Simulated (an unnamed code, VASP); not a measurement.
**One calculation of Ga, two programs**

File INCAR:

```
SYSTEM = Ga
PREC = Accurate
ENCUT = 520
EDIFF = 1E-6
ISMEAR = 0
SIGMA = 0.15
LREAL = .False.
LASPH = .True.
NELM = 80
ALGO = Fast
ISIF = 2
LWAVE = .False.
LCHARG = .False.
GGA = PS
NBANDS = 20
```

Contents of KPOINTS:

```
regular mesh
0
Gamma
  18 18 16
  0 0 0
```

POSCAR

```
Ga
1.0
    1.3775000000     -3.8617500000      0.0000000000
    1.3775000000      3.8617500000      0.0000000000
    0.0000000000      0.0000000000      3.2492500000
Ga
2
Direct
    0.8670000000      0.1330000000      0.2500000000
    0.1330000000      0.8670000000      0.7500000000
```

Input for the unnamed code:

```yaml
crystal:
  lattice:
    - [1.3775, -3.86175, 0.0]
    - [1.3775, 3.86175, 0.0]
    - [0.0, 0.0, 3.24925]
  atoms:
    - { symbol: Ga, position: [0.867, 0.133, 0.25] }
    - { symbol: Ga, position: [0.133, 0.867, 0.75] }
basis:
  ecutwfc: 420
kpoints:
  mp_grid: { grid: [18, 18, 16] }
hamiltonian:
  xc: pbesol
scf:
  occupations: { method: gaussian, width: 0.15 }
output:
  forces: true
  stress: true
  eigenvalues: true
  write_density: true
  write_potential: true
  elf: true
  volumetric_format: npy
```

Change from the starting cell: strain -0.050 along x and y, +0.025 along z, atoms carried along.

Alike in both runs: task single point; functional PBEsol; k mesh 18 × 18 × 16; occupations gaussian, width 0.15 eV; no spin polarisation.

|  | VASP | unnamed code |
| --- | --- | --- |
| version | VASP 6.6.1 | unnamed code |
| potentials or method | VASP PAW PBE potentials, release 64 (Ga_d) | scalar-relativistic, plane waves, PAW |
| plane-wave cutoff (eV) | 520 | 420 |
| valence electrons in the cell | 26 | 26 |

|  | VASP | unnamed code | unnamed code less VASP |
| --- | --- | --- | --- |
| gap on the k mesh at the Fermi level (eV) | none | none | - |
| pressure (GPa) | 2.6 | 2.6 | -0.06 |
| traceless stress, the component that is largest in VASP (GPa) | -1.03 | -1.04 | -0.012 |
| rms of the force components (eV/Å) | 0.095 | 0.095 | +0.0001 |

VASP's potentials were made for PBE, not for PBEsol. Atom by atom the forces differ by 0.000 eV/Å (rms over components). A gap of «none» marks a metal or a gap that the smearing closes.

How long it took:

|  | unnamed code | VASP |
| --- | --- | --- |
| wall time | 41 s | not given |
| run on | 1 thread | 1 core |
| processor | Arm Neoverse V1 | Intel Xeon 6975P-C (Granite Rapids) |
| launch command | `dft run input.yaml --threads 1 --pin off --max-ram 2560MiB --backend cpu --events-out ev --progress --plain --runs-dir out` | `mpirun -np 1 vasp_std > vasp.out` |

Each time is that of a single run on a shared host, so it is rough. A time includes anything else that the run computed. The unnamed code was a development build. These times show the scale of the cost.
